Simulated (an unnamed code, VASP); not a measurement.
**One calculation of WS2, two programs**

```
W S
1.0
     3.06026    0.00134    0.00000
    -1.52891    2.78317    0.00000
     0.00000    0.00000   15.02357
W S
2 4
Direct
  0.33491 0.66994 0.25000
  0.66509 0.33006 0.75000
  0.33432 0.66874 0.64425
  0.66568 0.33126 0.14425
  0.33432 0.66874 0.85575
  0.66568 0.33126 0.35575
```

Alike in both runs: task single point; functional PBE; k mesh 12 × 12 × 2; occupations gaussian, width 0.02 eV; no spin polarisation.

|  | VASP | unnamed code |
| --- | --- | --- |
| version | VASP 6.6.1 | unnamed code |
| potentials or method | VASP PAW PBE potentials, release 64 (W_sv, S) | scalar-relativistic, plane waves, PAW |
| plane-wave cutoff (eV) | 520 | 420 |
| valence electrons in the cell | 52 | 52 |

```csv
,VASP,unnamed code,unnamed code less VASP
gap on the k mesh at the Fermi level (eV),1.72,1.73,+0.003
least direct gap on the mesh (eV),2.01,2.01,-0.004
pressure (GPa),2.9,2.9,+0.03
"traceless stress, the component that is largest in VASP (GPa)",5.83,5.81,-0.016
```

With one functional, cell and mesh, what is left measures potentials, basis and numerics.

Neither program's run includes spin-orbit coupling.

How long it took:

|  | VASP | unnamed code |
| --- | --- | --- |
| wall time | not given | 143 s |
| run on | 1 core | 1 thread |
| processor | AMD EPYC 9R45 (Zen 5) | AMD EPYC (Zen 3) |
| launch command | `mpirun -np 1 vasp_std > vasp.out` | `dft run input.yaml --threads 1 --pin off --max-ram 2560MiB --backend cpu --events-out ev --progress --plain --runs-dir out` |

Each run was timed once on a shared host, so it is rough. A run may also have computed things that aren't shown. The unnamed code was a development build.
